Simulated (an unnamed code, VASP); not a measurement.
## Be7Te in VASP and in the unnamed code

```
Be Te
1.0
     3.77478    0.00668   -0.01660
    -0.03975    4.35480    0.04078
    -0.78467   -1.25055    5.73063
Be Te
7 1
Direct
  0.43024 0.15109 0.03879
  0.38373 0.82259 0.67943
  0.31120 0.47142 0.36876
  0.31002 0.98449 0.36416
  0.48215 0.30681 0.70775
  0.80155 0.23510 0.39014
  0.81632 0.74619 0.42524
  0.04076 0.61316 0.94681
```

Alike in both runs: functional PBE; k mesh 8 × 8 × 6; occupations gaussian, width 0.1 eV; no spin polarisation.

The unnamed code relaxed the structure, and its values are those at the end. VASP's run is a single point on that final structure, the one shown.

|  | VASP | unnamed code |
| --- | --- | --- |
| version | VASP 6.6.1 | unnamed code |
| potentials or method | VASP PAW PBE potentials, release 64 (Be, Te) | scalar-relativistic, plane waves, PAW |
| plane-wave cutoff (eV) | 520 | 420 |
| valence electrons in the cell | 20 | 30 |

VASP gave:

| Item | Value |
| --- | --- |
| gap on the k mesh at the Fermi level (eV) | none |
| pressure (GPa) | 0.1 |
| rms of the force components (eV/Å) | 0.006 |

Question: What did the unnamed code give for the same quantities?

Answer: gap on the k mesh at the Fermi level (eV): none; pressure (GPa): 0.0; rms of the force components (eV/Å): 0.002.

A gap of «none» marks a metal or a gap that the smearing closes. The functional is the same, so the differences come from potentials, cutoffs and numerics. VASP's potentials hold 20 valence electrons a cell and the unnamed code's 30, so a difference there can come from the potentials and not from the codes.

Spin-orbit coupling is off throughout.

Run times:

- unnamed code: 251 s of wall time on 1 thread of an Intel Xeon at 2.7 GHz, started by `dft run input.yaml --threads 1 --pin off --max-ram 2560MiB --backend cpu --events-out ev --progress --plain --runs-dir out`.

Each run was timed once on a host shared with other jobs, which can slow it. The unnamed code's time covers its whole relaxation, of 8 steps. The unnamed code was a development build.
